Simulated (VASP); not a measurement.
# VSn3O8 (Cmmm) in VASP: single point with PBEsol+U

Aim: the single point of VSn3O8 with PBEsol+U.

Program: VASP 6.6.1. These are calculated values, not measurements. Logs are shortened: lines on timing, memory, paths and dates and some standing lists are left out, and cuts for length are marked.

## (1) The cell of the first run

Symmetry: Cmmm, No. 65, orthorhombic system. The conventional cell has a = 6.700 Å, b = 6.700 Å, c = 6.373 Å, α = 90.00°, β = 90.00°, γ = 90.00°. V (site symmetry mmm) has 6 O at 1.96 to 1.97 Å within 2.6 Å. Within 2.7 Å of Sn (site symmetry mmm) lie 6 O at 2.06 to 2.10 Å. Within 2.7 Å of Sn (site symmetry mm2) lie 6 O at 2.07 to 2.09 Å. Within 2.6 Å of O (site symmetry m2m) lie 1 V at 1.96 Å and 2 Sn at 2.09 Å. O (site symmetry m2m) has 3 Sn at 2.06 to 2.07 Å and 1 O at 2.58 Å within 2.7 Å. Within 2.6 Å of O (site symmetry m) lie 1 V at 1.97 Å and 2 Sn at 2.09 to 2.10 Å and 1 O at 2.52 Å.

## (2) Single point, PBEsol+U

Contents of INCAR:

```
SYSTEM = VSn3O8
PREC     = Accurate       ! precision mode
ENCUT    = 520            ! plane-wave cutoff, eV
EDIFF    = 1E-7           ! SCF threshold, eV
ISMEAR   = 0              ! smearing method
SIGMA    = 0.05           ! smearing width, eV
LREAL    = .False.        ! projectors in reciprocal space
LASPH    = .True.         ! aspherical terms in the spheres
NELM     = 150            ! most SCF steps
ALGO     = Normal         ! electronic algorithm
ISIF     = 2              ! what is computed and relaxed
LWAVE    = .False.        ! write WAVECAR
LCHARG   = .True.         ! write CHGCAR
LMAXMIX  = 4              ! l up to which the mixer works
LDAU     = .True.         ! DFT+U
LDAUTYPE = 2            
LDAUL    = 2 -1 -1        ! shell
LDAUU    = 3 0 0          ! U, eV
LDAUJ    = 0 0 0        
LDAUPRINT= 1            
GGA      = PS             ! functional
LELF     = .True.         ! ELF
LVHAR    = .True.       
NBANDS   = 64             ! bands
```

Contents of KPOINTS:

```
Automatic mesh
0
Gamma
  4 4 3
  0 0 0
```

Contents of POSCAR:

```
VSn3O8
1.0
    4.7373500000      0.0000000000      0.0000000000
    0.0000000000      4.7373500000      0.0000000000
    0.0000000000      0.0000000000      6.3728000000
V Sn O
1 3 8
Direct
    1.0000000000      0.0000000000      1.0000000000
    1.0000000000      0.0000000000      0.5000000000
    0.5000000000      0.5000000000      0.2450939399
    0.5000000000      0.5000000000      0.7549060601
    0.2922349315      0.2922349315      1.0000000000
    0.3075473415      0.3075473415      0.5000000000
    0.1883256379      0.8116743621      0.2370416750
    0.1883256379      0.8116743621      0.7629583250
    0.7077650685      0.7077650685      1.0000000000
    0.6924526585      0.6924526585      0.5000000000
    0.8116743621      0.1883256379      0.2370416750
    0.8116743621      0.1883256379      0.7629583250
```

Potentials or basis: VASP PAW PBE potentials, release 64 (V_sv, Sn_d, O).

Run with:

```
> cat potpaw_PBE.64/V_sv/POTCAR potpaw_PBE.64/Sn_d/POTCAR potpaw_PBE.64/O/POTCAR > POTCAR
> mpirun -np 1 vasp_std > vasp.out
```

OUTCAR:

```text
SYSTEM = VSn3O8
   PREC = Accurate
   ENCUT = 520
   EDIFF = 1E-7
   ISMEAR = 0
   LREAL = .False.
   LASPH = .True.
   NELM = 150
   ISIF = 2
   GGA = PS

 ion  position               nearest neighbor table
   1  0.000  0.000  0.000-   5 1.96   9 1.96   8 1.97   7 1.97  11 1.97  12 1.97   2 3.19   2 3.19

   2  0.000  0.000  0.500-   6 2.06  10 2.06   8 2.10   7 2.10  11 2.10  12 2.10   1 3.19   1 3.19
                             4 3.72   3 3.72   3 3.72   4 3.72   3 3.72   4 3.72   3 3.72   4 3.72
   3  0.500  0.500  0.245-   6 2.07  10 2.07   7 2.09  11 2.09   5 2.09   9 2.09   4 3.12   4 3.25
                             2 3.72   2 3.72   2 3.72   2 3.72
   4  0.500  0.500  0.755-   6 2.07  10 2.07   8 2.09  12 2.09   5 2.09   9 2.09   3 3.12   3 3.25
                             2 3.72   2 3.72   2 3.72   2 3.72
   5  0.292  0.292  0.000-   1 1.96   3 2.09   4 2.09
   6  0.308  0.308  0.500-   2 2.06   3 2.07   4 2.07
   7  0.188  0.812  0.237-   1 1.97   3 2.09   2 2.10
   8  0.188  0.812  0.763-   1 1.97   4 2.09   2 2.10
   9  0.708  0.708  0.000-   1 1.96   3 2.09   4 2.09
  10  0.692  0.692  0.500-   2 2.06   3 2.07   4 2.07
  11  0.812  0.188  0.237-   1 1.97   3 2.09   2 2.10
  12  0.812  0.188  0.763-   1 1.97   4 2.09   2 2.10

  LATTYP: Found a simple tetragonal cell.
 ALAT       =     4.7373500000
 C/A-ratio  =     1.3452246509

  Lattice vectors:

 A1 = (   4.7373500000,   0.0000000000,   0.0000000000)
 A2 = (   0.0000000000,   4.7373500000,   0.0000000000)
 A3 = (   0.0000000000,   0.0000000000,   6.3728000000)

Analysis of symmetry for initial positions (statically):
=====================================================================
 Subroutine PRICEL returns:
 Original cell was already a primitive cell.

 Routine SETGRP: Setting up the symmetry group for a
 simple tetragonal supercell.

 Subroutine GETGRP returns: Found  8 space group operations
 (whereof  8 operations were pure point group operations)
 out of a pool of 16 trial point group operations.

The static configuration has the point symmetry D_2h.

Analysis of symmetry for dynamics (positions and initial velocities):
=====================================================================
 Subroutine PRICEL returns:
 Original cell was already a primitive cell.

 Routine SETGRP: Setting up the symmetry group for a
 simple tetragonal supercell.

 Subroutine GETGRP returns: Found  8 space group operations
 (whereof  8 operations were pure point group operations)
 out of a pool of 16 trial point group operations.

The dynamic configuration has the point symmetry D_2h.

 Subroutine INISYM returns: Found  8 space group operations
 (whereof  8 operations are pure point group operations),
 and found     1 'primitive' translations

----------------------------------------------------------------------------------------

                                     Primitive cell

  volume of cell :     143.0215

  direct lattice vectors                    reciprocal lattice vectors
     4.737350000  0.000000000  0.000000000     0.211088478  0.000000000  0.000000000
     0.000000000  4.737350000  0.000000000     0.000000000  0.211088478  0.000000000
     0.000000000  0.000000000  6.372800000     0.000000000  0.000000000  0.156916897

  length of vectors
     4.737350000  4.737350000  6.372800000     0.211088478  0.211088478  0.156916897

  position of ions in fractional coordinates (direct lattice)
     0.000000000  0.000000000  0.000000000
     0.000000000  0.000000000  0.500000000
     0.500000000  0.500000000  0.245093940
     0.500000000  0.500000000  0.754906060
     0.292234931  0.292234931  0.000000000
     0.307547341  0.307547341  0.500000000
     0.188325638  0.811674362  0.237041675
     0.188325638  0.811674362  0.762958325
     0.707765069  0.707765069  0.000000000
     0.692452659  0.692452659  0.500000000
     0.811674362  0.188325638  0.237041675
     0.811674362  0.188325638  0.762958325

  ion indices of the primitive-cell ions
   primitive index   ion index
[... 56 lines left out ...]
   number of dos      NEDOS =    301   number of ions     NIONS =     12
   total plane-waves  NPLWV =  62208
   dimension x,y,z NGX =    36 NGY =   36 NGZ =   48
   dimension x,y,z NGXF=    72 NGYF=   72 NGZF=   96
   ions per type =               1   3   8
   NGX,Y,Z   is equivalent  to a cutoff of  12.63, 12.63, 12.52 a.u.
   NGXF,Y,Z  is equivalent  to a cutoff of  25.27, 25.27, 25.04 a.u.
 SYSTEM =  VSn3O8
   PREC   = accura    normal or accurate (medium, high low for compatibility)
   ISTART =      0    job   : 0-new  1-cont  2-samecut
   ICHARG =      2    charge: 1-file 2-atom 10-const
   ISPIN  =      1    spin polarized calculation?
   LNONCOLLINEAR =      F non collinear calculations
   LSORBIT =      F    spin-orbit coupling
   LASPH  =      T    aspherical Exc in radial PAW
   ENCUT  =  520.0 eV  38.22 Ry    6.18 a.u.   8.81  8.81 11.85*2*pi/ulx,y,z
   NELM   =    150;   NELMIN=  2; NELMDL= -5     # of ELM steps
   EDIFF  = 0.1E-06   stopping-criterion for ELM
   LREAL  =      F    real-space projection
   EDIFFG = 0.1E-05   stopping-criterion for IOM
   NSW    =      0    number of steps for IOM
   IBRION =     -1    ionic relax: 0-MD 1-quasi-New 2-CG
   NFREE  =      0    steps in history (QN), initial steepest desc. (CG)
   ISIF   =      2    stress and relaxation
   ISYM   =      2    0-nonsym 1-usesym 2-fastsym
   POTIM  = 0.5000    time-step for ionic-motion
   TEBEG  =    0.0;   TEEND  =   0.0 temperature during run
   PSTRESS=    0.0 pullay stress
   NELECT =     103.0000    total number of electrons
   NUPDOWN=      -1.0000    fix difference up-down
   EMIN   =  10.00;   EMAX   =-10.00  energy-range for DOS
   EFERMI =   0.00;   METHOD = LEGACY
   ISMEAR =     0;   SIGMA  =   0.05  broadening in eV -4-tet -1-fermi 0-gaus
   EFERMI_NEDOS =   21; number of points for ismear=-14 and -15
   IALGO  =     38    algorithm
   IMIX   =      4    mixing-type and parameters
     AMIX     =   0.40;   BMIX     =  1.00
     AMIX_MAG =   1.60;   BMIX_MAG =  1.00
  volume/ion in A,a.u.               =      11.92        80.43
  Fermi-wavevector in a.u.,A,eV,Ry     =   1.467417  2.773016 29.297590  2.153312
  Thomas-Fermi vector in A             =   2.583037
   LORBIT       =      0    0 simple, 1 ext, 2 COOP (PROOUT), +10 PAW based schemes
 LDA+U is selected, type is set to LDAUTYPE =  2
   angular momentum for each species LDAUL =     2   -1   -1
   U (eV)           for each species LDAUU =   3.0  0.0  0.0
   J (eV)           for each species LDAUJ =   0.0  0.0  0.0
   GGA     = PS    functional components
   LHFCALC =     F    Hartree Fock is set to
   AEXX    =    0.0000 exact exchange contribution
   IVDW    =     0    specifies the selected vdW correction
   LEPSILON=     F    determine dielectric tensor
   LRPA    =     F    only Hartree local field effects (RPA)
 non-spin polarized calculation
 Gauss-broadening in eV      SIGMA  =   0.05
  energy-cutoff  :      520.00
  volume of cell :      143.02
 maximum number of plane-waves:      3896
   NGX = 17   NGY = 17   NGZ = 23

atom =   1  type =  1  l = 2

 onsite density matrix

spin component  1

  0.3717  0.0000  0.0766  0.0000 -0.0000
  0.0000  0.2188  0.0000 -0.0741  0.0000
  0.0766  0.0000  0.4107  0.0000  0.0000
  0.0000 -0.0741  0.0000  0.2188  0.0000
 -0.0000  0.0000  0.0000  0.0000  0.1485

spin component  2

  0.3717  0.0000  0.0766  0.0000 -0.0000
  0.0000  0.2188  0.0000 -0.0741  0.0000
  0.0766  0.0000  0.4107  0.0000  0.0000
  0.0000 -0.0741  0.0000  0.2188  0.0000
 -0.0000  0.0000  0.0000  0.0000  0.1485

 occupancies and eigenvectors

  o =  0.1447  v =  0.0000 -0.7071  0.0000 -0.7071  0.0000  0.0000  0.0000  0.0000  0.0000  0.0000      0.0000  0.0000  0.0000  0.0000  0.0000  0.0000  0.0000  0.0000  0.0000  0.0000
  o =  0.1447  v =  0.0000  0.0000  0.0000  0.0000  0.0000  0.0000 -0.7071  0.0000 -0.7071  0.0000      0.0000  0.0000  0.0000  0.0000  0.0000  0.0000  0.0000  0.0000  0.0000  0.0000
  o =  0.1485  v =  0.0000  0.0000  0.0000  0.0000  1.0000  0.0000  0.0000  0.0000  0.0000  0.0000      0.0000  0.0000  0.0000  0.0000  0.0000  0.0000  0.0000  0.0000  0.0000  0.0000
  o =  0.1485  v =  0.0000  0.0000  0.0000  0.0000  0.0000  0.0000  0.0000  0.0000  0.0000  1.0000      0.0000  0.0000  0.0000  0.0000  0.0000  0.0000  0.0000  0.0000  0.0000  0.0000
  o =  0.2929  v =  0.0000 -0.7071  0.0000  0.7071  0.0000  0.0000  0.0000  0.0000  0.0000  0.0000      0.0000  0.0000  0.0000  0.0000  0.0000  0.0000  0.0000  0.0000  0.0000  0.0000
  o =  0.2929  v =  0.0000  0.0000  0.0000  0.0000  0.0000  0.0000 -0.7071  0.0000  0.7071  0.0000      0.0000  0.0000  0.0000  0.0000  0.0000  0.0000  0.0000  0.0000  0.0000  0.0000
  o =  0.3121  v =  0.0000  0.0000  0.0000  0.0000  0.0000 -0.7895  0.0000  0.6137  0.0000 -0.0000      0.0000  0.0000  0.0000  0.0000  0.0000  0.0000  0.0000  0.0000  0.0000  0.0000
  o =  0.3121  v = -0.7895  0.0000  0.6137  0.0000 -0.0000  0.0000  0.0000  0.0000  0.0000  0.0000      0.0000  0.0000  0.0000  0.0000  0.0000  0.0000  0.0000  0.0000  0.0000  0.0000
  o =  0.4702  v =  0.0000  0.0000  0.0000  0.0000  0.0000 -0.6137  0.0000 -0.7895  0.0000  0.0000      0.0000  0.0000  0.0000  0.0000  0.0000  0.0000  0.0000  0.0000  0.0000  0.0000
  o =  0.4702  v = -0.6137  0.0000 -0.7895  0.0000  0.0000  0.0000  0.0000  0.0000  0.0000  0.0000      0.0000  0.0000  0.0000  0.0000  0.0000  0.0000  0.0000  0.0000  0.0000  0.0000

 number of electron     102.9999992 magnetization

 Free energy of the ion-electron system (eV)
  ---------------------------------------------------
  ext. energy  EPLUGINS =         0.00000000
  ---------------------------------------------------
  free energy    TOTEN  =       -83.16456924 eV

  energy without entropy =      -83.15346255  energy(sigma->0) =      -83.15901590

 E-fermi :   6.8611     XC(G=0): -11.4254

 val. band max:        6.7921995647   @ k =   0.0000   0.0000   0.3333
 cond. band min:       6.8691164650   @ k =   0.5000   0.5000   0.3333
 fundamental gap:      0.0769169003
 Fermi energy:         6.8611446420

 k-point     1 :       0.0000    0.0000    0.0000
  band No.  band energies     occupation
      1     -59.3585      2.00000
      2     -33.6952      2.00000
      3     -33.1266      2.00000
      4     -32.9009      2.00000
      5     -15.5773      2.00000
      6     -15.5286      2.00000
[... 913 lines left out ...]
     62      14.2363      0.00000
     63      14.4174      0.00000
 [bands above 63 left out]

------------------------ aborting loop because EDIFF is reached ----------------------------------------

  FORCE on cell =-STRESS in cart. coord.  units (eV):
  Direction    XX          YY          ZZ          XY          YZ          ZX
  --------------------------------------------------------------------------------------
  -------------------------------------------------------------------------------------
  Total       -4.0273427     -4.0273427     -4.7925832      0.2335280      0.0000000      0.0000000
  in kB      -45.1157240    -45.1157240    -53.6882209      2.6160631      0.0000000      0.0000000
  external PRESSURE =     -47.9732230 kB  Pullay stress =       0.0000000 kB

 VOLUME and BASIS-vectors are now :
 -----------------------------------------------------------------------------
  energy-cutoff  :      520.00
  volume of cell :      143.02
      direct lattice vectors                 reciprocal lattice vectors
     4.737350000  0.000000000  0.000000000     0.211088478  0.000000000  0.000000000
     0.000000000  4.737350000  0.000000000     0.000000000  0.211088478  0.000000000
     0.000000000  0.000000000  6.372800000     0.000000000  0.000000000  0.156916897

 POSITION                                       TOTAL-FORCE (eV/Angst)
 -----------------------------------------------------------------------------------
      0.00000      0.00000      0.00000         0.000000      0.000000     -0.000000
      0.00000      0.00000      3.18640         0.000000      0.000000     -0.000000
      2.36868      2.36868      1.56193         0.000000      0.000000      0.068670
      2.36868      2.36868      4.81087         0.000000      0.000000     -0.068670
      1.38442      1.38442      0.00000         0.057690      0.057690     -0.000000
      1.45696      1.45696      3.18640         0.043722      0.043722     -0.000000
      0.89216      3.84519      1.51062        -0.045743      0.045743     -0.314157
      0.89216      3.84519      4.86218        -0.045743      0.045743      0.314157
      3.35293      3.35293      0.00000        -0.057690     -0.057690     -0.000000
      3.28039      3.28039      3.18640        -0.043722     -0.043722     -0.000000
      3.84519      0.89216      1.51062         0.045743     -0.045743     -0.314157
      3.84519      0.89216      4.86218         0.045743     -0.045743      0.314157
 -----------------------------------------------------------------------------------
    total drift:                                0.000000      0.000000      0.000000

  FREE ENERGIE OF THE ION-ELECTRON SYSTEM (eV)
  ---------------------------------------------------
  free  energy   TOTEN  =       -83.1645692389 eV

  energy  without entropy=      -83.1534625521  energy(sigma->0) =      -83.15901590
```

Run time: 2.8 min. Hardware: 1 thread of Intel Xeon 8259CL, shared host; peak memory 0.26 GiB.

What came out:

- Free energy: -83.1646 eV
- Pressure: -4.8 GPa
- Largest force: 0.321 eV/Å
- Band gap on the k mesh: zero (an odd number of electrons rules out a gap without spin polarisation)

Forces in eV/Å, atoms in the order of the input:
```
V    0.000  0.000  0.000
Sn   0.000  0.000  0.000
Sn   0.000  0.000  0.069
Sn   0.000  0.000 -0.069
O    0.058  0.058  0.000
O    0.044  0.044  0.000
O   -0.046  0.046 -0.314
O   -0.046  0.046  0.314
O   -0.058 -0.058  0.000
O   -0.044 -0.044  0.000
O    0.046 -0.046 -0.314
O    0.046 -0.046  0.314
```

Levels at points of the mesh, in eV from the Fermi level:
```csv
k point,band 50,band 51,band 52,band 53,band 54,band 55
"(0.00, 0.00, 0.00)",-2.21,-1.53,-0.26,0.32,1.04,1.09
"(0.50, 0.00, 0.00)",-2.16,-2.14,-0.07,0.77,0.89,2.65
"(0.50, 0.50, 0.00)",-2.31,-2.31,-0.53,0.77,1.06,1.11
```

Eigenvalues of the final occupation matrices:
```
    site  spin  trace               eigenvalues
site 1 d     1   1.37  0.14 0.15 0.29 0.31 0.47
site 1 d     2   1.37  0.14 0.15 0.29 0.31 0.47
```

Caveat: the cell stands under tension; the PAW data sets were made with another functional, which shifts forces and pressure a little; spin-orbit coupling is left out, which moves the levels of the heavy elements; an odd number of electrons without spin polarisation forces a metal; a magnetic or distorted state may lie lower; the run has no spin polarisation; U without spin polarisation on a metal has little footing.

The gap in the log of VASP goes by the Fermi energy; the results here count the filled bands.